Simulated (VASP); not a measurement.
# KMgF3 (Pm-3m) in VASP: single point with HSE06

Aim: the single point of KMgF3 with HSE06.

All numbers are computed with VASP 6.6.1; they aren't measurements. Logs are shortened: lines on timing, memory, paths and dates and some standing lists are left out, and cuts for length are marked.

## (1) The cell of the first run

It takes space group Pm-3m (No. 221, cubic). Conventional cell: a = 3.991 Å, b = 3.991 Å, c = 3.991 Å, α = 90.00°, β = 90.00°, γ = 90.00°. K (site symmetry m-3m) has 12 F at 2.82 Å and 8 Mg at 3.46 Å within 3.7 Å. Mg (site symmetry m-3m) has 6 F at 2.00 Å within 2.6 Å. F (site symmetry 4/mmm) has 2 Mg at 2.00 Å within 2.6 Å.

## (2) Single point, HSE06

File POSCAR:

```
KMgF3
1.0
    7.9825440000      0.0000000000      0.0000000000
    0.0000000000      7.9825440000      0.0000000000
    0.0000000000      0.0000000000      7.9825440000
K Mg F
8 8 24
Direct
    0.0000000000      0.0000000000      0.0000000000
    0.0000000000      0.0000000000      0.5000000000
    0.0000000000      0.5000000000      0.0000000000
    0.0000000000      0.5000000000      0.5000000000
    0.5000000000      0.0000000000      0.0000000000
    0.5000000000      0.0000000000      0.5000000000
    0.5000000000      0.5000000000      0.0000000000
    0.5000000000      0.5000000000      0.5000000000
    0.2500000000      0.2500000000      0.2500000000
    0.2500000000      0.2500000000      0.7500000000
    0.2500000000      0.7500000000      0.2500000000
    0.2500000000      0.7500000000      0.7500000000
    0.7500000000      0.2500000000      0.2500000000
    0.7500000000      0.2500000000      0.7500000000
    0.7500000000      0.7500000000      0.2500000000
    0.7500000000      0.7500000000      0.7500000000
    0.2500000000      0.2500000000      0.0000000000
    0.2500000000      0.2500000000      0.5000000000
    0.2500000000      0.7500000000      0.0000000000
    0.2500000000      0.7500000000      0.5000000000
    0.7500000000      0.2500000000      0.0000000000
    0.7500000000      0.2500000000      0.5000000000
    0.7500000000      0.7500000000      0.0000000000
    0.7500000000      0.7500000000      0.5000000000
    0.0000000000      0.2500000000      0.2500000000
    0.0000000000      0.2500000000      0.7500000000
    0.0000000000      0.7500000000      0.2500000000
    0.0000000000      0.7500000000      0.7500000000
    0.5000000000      0.2500000000      0.2500000000
    0.5000000000      0.2500000000      0.7500000000
    0.5000000000      0.7500000000      0.2500000000
    0.5000000000      0.7500000000      0.7500000000
    0.2500000000      0.0000000000      0.2500000000
    0.2500000000      0.0000000000      0.7500000000
    0.2500000000      0.5000000000      0.2500000000
    0.2500000000      0.5000000000      0.7500000000
    0.7500000000      0.0000000000      0.2500000000
    0.7500000000      0.0000000000      0.7500000000
    0.7500000000      0.5000000000      0.2500000000
    0.7500000000      0.5000000000      0.7500000000
```

File INCAR.step1:

```
PREC = Accurate ; ENCUT = 520
EDIFF = 1E-5 ; ISMEAR = -1
SIGMA = 0.05 ; LREAL = Auto
LASPH = T ; NELM = 80
ALGO = Normal ; ISIF = 2
LWAVE = T ; LCHARG = F
NBANDS = 154 ; GGA = PE
```

File INCAR.step2:

```
PREC = Accurate ; ENCUT = 520
EDIFF = 1E-6 ; ISMEAR = -1
SIGMA = 0.05 ; LREAL = Auto
LASPH = T ; NELM = 80
ALGO = Normal ; ISIF = 2
LWAVE = F ; LCHARG = F
GGA = PE ; LHFCALC = T
HFSCREEN = 0.2079 ; PRECFOCK = Fast
NBANDS = 154 ; ISTART = 1
```

File KPOINTS:

```
Automatic mesh
0
Gamma
  1 1 1
```

Potentials or basis: VASP PAW PBE potentials, release 64 (K_sv, Mg, F).

The run is started by

```
> cat potpaw_PBE.64/K_sv/POTCAR potpaw_PBE.64/Mg/POTCAR potpaw_PBE.64/F/POTCAR > POTCAR
> cp INCAR.step1 INCAR
> mpirun -np 1 vasp_gam > vasp.out
> cp INCAR.step2 INCAR
> mpirun -np 1 vasp_gam > vasp.out
```

OUTCAR:

```text
PREC = Accurate
   ENCUT = 520
   EDIFF = 1E-6
   ISMEAR = -1
   LREAL = Auto
   LASPH = T
   NELM = 80
   ISIF = 2
   GGA = PE
   LHFCALC = T
   HFSCREEN = 0.2079
   PRECFOCK = Fast
   ISTART = 1

 ion  position               nearest neighbor table
   1  0.000  0.000  0.000-  17 2.82  19 2.82  21 2.82  23 2.82  25 2.82  26 2.82  27 2.82  28 2.82
                            33 2.82  34 2.82  37 2.82  38 2.82  13 3.46  14 3.46  15 3.46  16 3.46
   2  0.000  0.000  0.500-  18 2.82  20 2.82  22 2.82  24 2.82  25 2.82  26 2.82  27 2.82  28 2.82
                            33 2.82  34 2.82  37 2.82  38 2.82  13 3.46  14 3.46  15 3.46  16 3.46
   3  0.000  0.500  0.000-  17 2.82  19 2.82  21 2.82  23 2.82  25 2.82  26 2.82  27 2.82  28 2.82
                            35 2.82  36 2.82  39 2.82  40 2.82  13 3.46  14 3.46  15 3.46  16 3.46
   4  0.000  0.500  0.500-  18 2.82  20 2.82  22 2.82  24 2.82  25 2.82  26 2.82  27 2.82  28 2.82
                            35 2.82  36 2.82  39 2.82  40 2.82  13 3.46  14 3.46  15 3.46  16 3.46
   5  0.500  0.000  0.000-  17 2.82  19 2.82  21 2.82  23 2.82  29 2.82  30 2.82  31 2.82  32 2.82
                            33 2.82  34 2.82  37 2.82  38 2.82  13 3.46  14 3.46  15 3.46  16 3.46
   6  0.500  0.000  0.500-  18 2.82  20 2.82  22 2.82  24 2.82  29 2.82  30 2.82  31 2.82  32 2.82
                            33 2.82  34 2.82  37 2.82  38 2.82  13 3.46  14 3.46  15 3.46  16 3.46
   7  0.500  0.500  0.000-  17 2.82  19 2.82  21 2.82  23 2.82  29 2.82  30 2.82  31 2.82  32 2.82
                            35 2.82  36 2.82  39 2.82  40 2.82  13 3.46  14 3.46  15 3.46  16 3.46
   8  0.500  0.500  0.500-  18 2.82  20 2.82  22 2.82  24 2.82  29 2.82  30 2.82  31 2.82  32 2.82
                            35 2.82  36 2.82  39 2.82  40 2.82  13 3.46  14 3.46  15 3.46  16 3.46
   9  0.250  0.250  0.250-  17 2.00  18 2.00  25 2.00  29 2.00  33 2.00  35 2.00   7 3.46   8 3.46
[... 37 lines left out ...]
  39  0.750  0.500  0.250-  13 2.00  15 2.00   7 2.82   8 2.82   3 2.82   4 2.82
  40  0.750  0.500  0.750-  14 2.00  16 2.00   7 2.82   8 2.82   3 2.82   4 2.82

  LATTYP: Found a simple cubic cell.
 ALAT       =     7.9825440000

  Lattice vectors:

 A1 = (   7.9825440000,   0.0000000000,   0.0000000000)
 A2 = (   0.0000000000,   7.9825440000,   0.0000000000)
 A3 = (   0.0000000000,   0.0000000000,   7.9825440000)

Analysis of symmetry for initial positions (statically):
=====================================================================
 Subroutine PRICEL returns following result:

  LATTYP: Found a simple cubic cell.
 ALAT       =     3.9912720000

  Lattice vectors:

 A1 = (   3.9912720000,   0.0000000000,   0.0000000000)
 A2 = (   0.0000000000,   3.9912720000,   0.0000000000)
 A3 = (   0.0000000000,   0.0000000000,   3.9912720000)

   8 primitive cells build up your supercell.

 Routine SETGRP: Setting up the symmetry group for a
 simple cubic supercell.

 Subroutine GETGRP returns: Found 48 space group operations
 (whereof 48 operations were pure point group operations)
 out of a pool of 48 trial point group operations.

The static configuration has the point symmetry O_h .

Analysis of symmetry for dynamics (positions and initial velocities):
=====================================================================
 Subroutine PRICEL returns following result:

  LATTYP: Found a simple cubic cell.
 ALAT       =     3.9912720000

  Lattice vectors:

 A1 = (   3.9912720000,   0.0000000000,   0.0000000000)
 A2 = (   0.0000000000,   3.9912720000,   0.0000000000)
 A3 = (   0.0000000000,   0.0000000000,   3.9912720000)

   8 primitive cells build up your supercell.

 Routine SETGRP: Setting up the symmetry group for a
 simple cubic supercell.

 Subroutine GETGRP returns: Found 48 space group operations
 (whereof 48 operations were pure point group operations)
 out of a pool of 48 trial point group operations.

The dynamic configuration has the point symmetry O_h .

 Subroutine INISYM returns: Found 48 space group operations
 (whereof 48 operations are pure point group operations),
 and found     8 'primitive' translations

----------------------------------------------------------------------------------------

                                     Primitive cell

  volume of cell :      63.5820

  direct lattice vectors                    reciprocal lattice vectors
     3.991272000  0.000000000  0.000000000     0.250546693  0.000000000  0.000000000
     0.000000000  3.991272000  0.000000000     0.000000000  0.250546693  0.000000000
     0.000000000  0.000000000  3.991272000     0.000000000  0.000000000  0.250546693

  length of vectors
     3.991272000  3.991272000  3.991272000     0.250546693  0.250546693  0.250546693

  position of ions in fractional coordinates (direct lattice)
     0.000000000  0.000000000  0.000000000
     0.500000000  0.500000000  0.500000000
     0.500000000  0.500000000  0.000000000
     0.000000000  0.500000000  0.500000000
     0.500000000  0.000000000  0.500000000

  ion indices of the primitive-cell ions
   primitive index   ion index
                 1           1
                 2           9
                 3          17
                 4          25
                 5          33

----------------------------------------------------------------------------------------

 KPOINTS: Automatic mesh

Automatic generation of k-mesh.
 Grid dimensions read from file:
 generate k-points for:    1    1    1

 Generating k-lattice:

  Cartesian coordinates                     Fractional coordinates (reciprocal lattice)
     0.125273346  0.000000000  0.000000000     1.000000000  0.000000000  0.000000000
     0.000000000  0.125273346  0.000000000     0.000000000  1.000000000  0.000000000
     0.000000000  0.000000000  0.125273346     0.000000000  0.000000000  1.000000000

  Length of vectors
     0.125273346  0.125273346  0.125273346

  Shift w.r.t. Gamma in fractional coordinates (k-lattice)
     0.000000000  0.000000000  0.000000000

 Subroutine IBZKPT returns following result:
 ===========================================

 Found      1 irreducible k-points:

 Following reciprocal coordinates:
            Coordinates               Weight
  0.000000  0.000000  0.000000      1.000000
   k-points           NKPTS =      1   k-points in BZ     NKDIM =      1   number of bands    NBANDS=    154
   number of dos      NEDOS =    301   number of ions     NIONS =     40
   total plane-waves  NPLWV = 216000
   dimension x,y,z NGX =    60 NGY =   60 NGZ =   60
   dimension x,y,z NGXF=   120 NGYF=  120 NGZF=  120
   ions per type =               8   8  24
   NGX,Y,Z   is equivalent  to a cutoff of  12.50, 12.50, 12.50 a.u.
   NGXF,Y,Z  is equivalent  to a cutoff of  24.99, 24.99, 24.99 a.u.
 SYSTEM =  unknown system
   PREC   = accura    normal or accurate (medium, high low for compatibility)
   ISTART =      1    job   : 0-new  1-cont  2-samecut
   ICHARG =      0    charge: 1-file 2-atom 10-const
   ISPIN  =      1    spin polarized calculation?
   LNONCOLLINEAR =      F non collinear calculations
   LSORBIT =      F    spin-orbit coupling
   LASPH  =      T    aspherical Exc in radial PAW
   ENCUT  =  520.0 eV  38.22 Ry    6.18 a.u.  14.84 14.84 14.84*2*pi/ulx,y,z
   NELM   =     80;   NELMIN=  2; NELMDL=  0     # of ELM steps
   EDIFF  = 0.1E-05   stopping-criterion for ELM
   LREAL  =      T    real-space projection
   EDIFFG = 0.1E-04   stopping-criterion for IOM
   NSW    =      0    number of steps for IOM
   IBRION =     -1    ionic relax: 0-MD 1-quasi-New 2-CG
   NFREE  =      0    steps in history (QN), initial steepest desc. (CG)
   ISIF   =      2    stress and relaxation
   ISYM   =      3    0-nonsym 1-usesym 2-fastsym
   POTIM  = 0.5000    time-step for ionic-motion
   TEBEG  =    0.0;   TEEND  =   0.0 temperature during run
   PSTRESS=    0.0 pullay stress
   NELECT =     256.0000    total number of electrons
   NUPDOWN=      -1.0000    fix difference up-down
   EMIN   =  10.00;   EMAX   =-10.00  energy-range for DOS
   EFERMI =   0.00;   METHOD = LEGACY
   ISMEAR =    -1;   SIGMA  =   0.05  broadening in eV -4-tet -1-fermi 0-gaus
   EFERMI_NEDOS =   21; number of points for ismear=-14 and -15
   IALGO  =     38    algorithm
   IMIX   =      1    mixing-type and parameters
     AMIX     =   0.40;   BMIX     =  1.00
     AMIX_MAG =   1.60;   BMIX_MAG =  1.00
  volume/ion in A,a.u.               =      12.72        85.81
  Fermi-wavevector in a.u.,A,eV,Ry     =   1.302207  2.460815 23.072000  1.695744
  Thomas-Fermi vector in A             =   2.433291
   LORBIT       =      0    0 simple, 1 ext, 2 COOP (PROOUT), +10 PAW based schemes
   GGA     = PE    functional components
   LHFCALC =     T    Hartree Fock is set to
   PRECFOCK=fast      Normal, Fast or Accurate (Low or Medium for compatibility)
   ENCUT4O =  -1.0   cutoff for four orbital integrals eV
   NKREDX  =     1    reduce k-point grid by
   NKREDY  =     1    reduce k-point grid by
   NKREDZ  =     1    reduce k-point grid by
   AEXX    =    0.2500 exact exchange contribution
   HFSCREEN=    0.2079 screening length (either q_TF or 0.3 A-1)
   HFSCREENC=   0.2079 screening length for correlation (either q_TF or 0.3 A-1)
   ENCUTFOCK=  -1.0 apply spherical cutoff to Coloumb kernel
   IVDW    =     0    specifies the selected vdW correction
   LEPSILON=     F    determine dielectric tensor
   LRPA    =     F    only Hartree local field effects (RPA)
 non-spin polarized calculation
  energy-cutoff  :      520.00
  volume of cell :      508.66
 maximum number of plane-waves:      6807
 NGX is ok and might be reduce to    60

 number of electron     255.9999661 magnetization

 Free energy of the ion-electron system (eV)
  ---------------------------------------------------
  ext. energy  EPLUGINS =         0.00000000
  ---------------------------------------------------
  free energy    TOTEN  =      -236.69844329 eV

  energy without entropy =     -236.69844329  energy(sigma->0) =     -236.69844329

 E-fermi :  -1.9752     XC(G=0):  -7.9348

 val. band max:       -3.3306790572   @ k =   0.0000   0.0000   0.0000
 cond. band min:       6.1898329818   @ k =   0.0000   0.0000   0.0000
 fundamental gap:      9.5205120390
 Fermi energy:        -1.9752314006

 k-point     1 :       0.0000    0.0000    0.0000
  band No.  band energies     occupation
      1     -30.4126      2.00000
      2     -30.3821      2.00000
      3     -30.3821      2.00000
      4     -30.3821      2.00000
      5     -30.3608      2.00000
      6     -30.3608      2.00000
[... 132 lines left out ...]
    139       9.5081      0.00000
    140       9.5081      0.00000
 [bands above 140 left out]

------------------------ aborting loop because EDIFF is reached ----------------------------------------

  FORCE on cell =-STRESS in cart. coord.  units (eV):
  Direction    XX          YY          ZZ          XY          YZ          ZX
  --------------------------------------------------------------------------------------
  -------------------------------------------------------------------------------------
  Total        1.1804722      1.1804722      1.1804722      0.0000000      0.0000000      0.0000000
  in kB        3.7182825      3.7182825      3.7182825      0.0000000      0.0000000      0.0000000
  external PRESSURE =       3.7182825 kB  Pullay stress =       0.0000000 kB

 VOLUME and BASIS-vectors are now :
 -----------------------------------------------------------------------------
  energy-cutoff  :      520.00
  volume of cell :      508.66
      direct lattice vectors                 reciprocal lattice vectors
     7.982544000  0.000000000  0.000000000     0.125273346  0.000000000  0.000000000
     0.000000000  7.982544000  0.000000000     0.000000000  0.125273346  0.000000000
     0.000000000  0.000000000  7.982544000     0.000000000  0.000000000  0.125273346

 POSITION                                       TOTAL-FORCE (eV/Angst)
 -----------------------------------------------------------------------------------
      0.00000      0.00000      0.00000        -0.000000     -0.000000      0.000000
      0.00000      0.00000      3.99127        -0.000000     -0.000000      0.000000
      0.00000      3.99127      0.00000        -0.000000     -0.000000      0.000000
      0.00000      3.99127      3.99127        -0.000000     -0.000000      0.000000
      3.99127      0.00000      0.00000        -0.000000     -0.000000      0.000000
      3.99127      0.00000      3.99127        -0.000000     -0.000000      0.000000
[... 32 lines left out ...]
      5.98691      3.99127      1.99564        -0.000000     -0.000000      0.000000
      5.98691      3.99127      5.98691        -0.000000      0.000000      0.000000
 -----------------------------------------------------------------------------------
    total drift:                               -0.000057      0.000232     -0.000107

  FREE ENERGIE OF THE ION-ELECTRON SYSTEM (eV)
  ---------------------------------------------------
  free  energy   TOTEN  =      -236.6984432914 eV

  energy  without entropy=     -236.6984432913  energy(sigma->0) =     -236.69844329
```

Wall time 9.5 min (1 thread of Intel Xeon (Emerald Rapids), shared host); peak memory 0.64 GiB.

What came out:

| Quantity | Value |
| --- | --- |
| Free energy | -236.6984 eV |
| Pressure | 0.4 GPa |
| Band gap on the k mesh | 9.52 eV |

Levels at points of the mesh, in eV from the valence-band top:
```csv
k point,band 124,band 125,band 126,band 127,band 128,band 129,band 130,band 131,band 132,band 133
"(0.00, 0.00, 0.00)",-0.02,-0.02,0.00,0.00,0.00,9.52,12.40,12.40,12.40,12.40
```

Caveat: the k points lie up to 0.79 Å⁻¹ apart; the PAW data sets were made with another functional, which shifts forces and pressure a little; an odd mesh through Γ misses points on the zone boundary, where band edges can lie.
